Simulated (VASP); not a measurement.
Write the native input for VASP 6.6.1 that does the following.

- Task: electric field gradients
- Functional: PBE
- Potentials or basis: VASP PAW PBE potentials, release 64 (Cs_sv, Y_sv, I)
- Cutoff: 520 eV
- k mesh: 4 × 4 × 2
- Occupations: fermi-dirac, width 0.02 eV
- Spin: no spin polarisation
- Dipole correction: no
- Further INCAR settings: LREAL = Auto; ALGO = Normal; EDIFF = 1e-08; NBANDS = 132

The structure of Cs3Y2I9 lies in POSCAR:

```
Cs3Y2I9
1.0
    8.4339271154      0.0000000000      0.0000000000
   -4.2169635577      7.3039951356      0.0000000000
    0.0000000000      0.0000000000     21.3506981938
Cs Y I
6 4 18
Direct
    0.0000000000      0.0000000000      0.2500000000
    0.0000000000      0.0000000000      0.7500000000
    0.3333333333      0.6666666667      0.0682904749
    0.6666666667      0.3333333333      0.5682904749
    0.3333333333      0.6666666667      0.4317095251
    0.6666666667      0.3333333333      0.9317095251
    0.6666666667      0.3333333333      0.1555121837
    0.3333333333      0.6666666667      0.6555121837
    0.6666666667      0.3333333333      0.3444878163
    0.3333333333      0.6666666667      0.8444878163
    0.5017320268      0.0034640537      0.2500000000
    0.4982679732      0.5017320268      0.7500000000
    0.9965359463      0.4982679732      0.2500000000
    0.4982679732      0.9965359463      0.7500000000
    0.5017320268      0.4982679732      0.2500000000
    0.0034640537      0.5017320268      0.7500000000
    0.8379378985      0.6758757971      0.0839685303
    0.1620621015      0.8379378985      0.5839685303
    0.3241242029      0.1620621015      0.0839685303
    0.1620621015      0.3241242029      0.5839685303
    0.8379378985      0.1620621015      0.0839685303
    0.6758757971      0.8379378985      0.5839685303
    0.3241242029      0.1620621015      0.4160314697
    0.1620621015      0.8379378985      0.9160314697
    0.8379378985      0.6758757971      0.4160314697
    0.6758757971      0.8379378985      0.9160314697
    0.8379378985      0.1620621015      0.4160314697
    0.1620621015      0.3241242029      0.9160314697
```

The input as run:

INCAR

```
PREC = Accurate ; ENCUT = 520
EDIFF = 1E-8 ; ISMEAR = -1
SIGMA = 0.02 ; LREAL = Auto
LASPH = True ; NELM = 100
ALGO = Normal ; ISIF = 2
LWAVE = False ; LCHARG = False
GGA = PE ; LEFG = True
NBANDS = 132
```

KPOINTS

```
regular mesh
0
Gamma
  4 4 2
```

Potentials or basis: VASP PAW PBE potentials, release 64 (Cs_sv, Y_sv, I).

The run is started by

```bash
$ cat potpaw_PBE.64/Cs_sv/POTCAR potpaw_PBE.64/Y_sv/POTCAR potpaw_PBE.64/I/POTCAR > POTCAR
$ mpirun -np 1 vasp_std > vasp.out
```

Results of the run:

```
Pressure                                : 0.5 GPa
Largest force                           : 0.060 eV/Å
Band gap on the k mesh                  : 2.54 eV
Largest electric field gradient by atom : Cs -10.8, +16.9 (each value once); Y +6.8; I -145.1, +81.0 (each value once) V/Å²
```

Caveat: without QUAD_EFG the Cq values of the log hold for a quadrupole moment of 1 mb, not for the nuclei; spin-orbit coupling is left out, which moves the levels of the heavy elements.

It took 66 min on 1 thread of Intel(R) Xeon(R) Platinum 8175M CPU @ 2.50GHz (Skylake/Cascade Lake) (shared host), peak memory 1.8 GiB.
